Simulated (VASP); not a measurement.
Write the native input for VASP 6.6.1 that does the following.

| Item | Value |
| --- | --- |
| Task | single point |
| Functional | PBE |
| Potentials or basis | VASP PAW PBE potentials, release 64 (H) |
| Cutoff | 520 eV |
| k mesh | 1 × 1 × 1 |
| Occupations | gaussian, width 0.005 eV |
| Spin | collinear spin, ferromagnetic start |
| Starting moments | [1.0] μB |
| Dipole correction | no |
| Further INCAR settings | ALGO = Normal; EDIFF = 1e-06; NBANDS = 10; ISYM = 0 |

The structure of H lies in POSCAR:

```
H
1.0
   15.0000000000      0.0000000000      0.0000000000
    0.0000000000     15.5000000000      0.0000000000
    0.0000000000      0.0000000000     16.0000000000
H
1
Direct
    0.5000000000      0.5000000000      0.5000000000
```

The input as run:

INCAR

```
SYSTEM = H
  ALGO = Normal
  EDIFF = 1E-6
  ENCUT = 520
  GGA = PE
  ISIF = 2
  ISMEAR = 0
  ISPIN = 2
  ISYM = 0
  LASPH = .TRUE.
  LCHARG = .FALSE.
  LORBIT = 11
  LREAL = .FALSE.
  LWAVE = .FALSE.
  MAGMOM = 1
  NBANDS = 10
  NELM = 150
  PREC = Accurate
  SIGMA = 0.005
```

KPOINTS

```
k-points
0
G
  1 1 1
  0 0 0
```

Potentials or basis: VASP PAW PBE potentials, release 64 (H).

Run with:

```console
$ cat potpaw_PBE.64/H/POTCAR > POTCAR
$ mpirun -np 1 vasp_gam > vasp.out
```

It gave:

```yaml
Gap_between_the_frontier_levels: 7.48 eV
Net_moment: 1.00 μB per cell
Site_moments: H +0.38 μB
Valence_electrons_inside_the_program's_atomic_spheres: H 0.38
```

Run time: 6.2 min on 1 thread of Intel(R) Xeon(R) Platinum 8488C (Sapphire Rapids), on a shared host, peak memory 3.4 GiB.
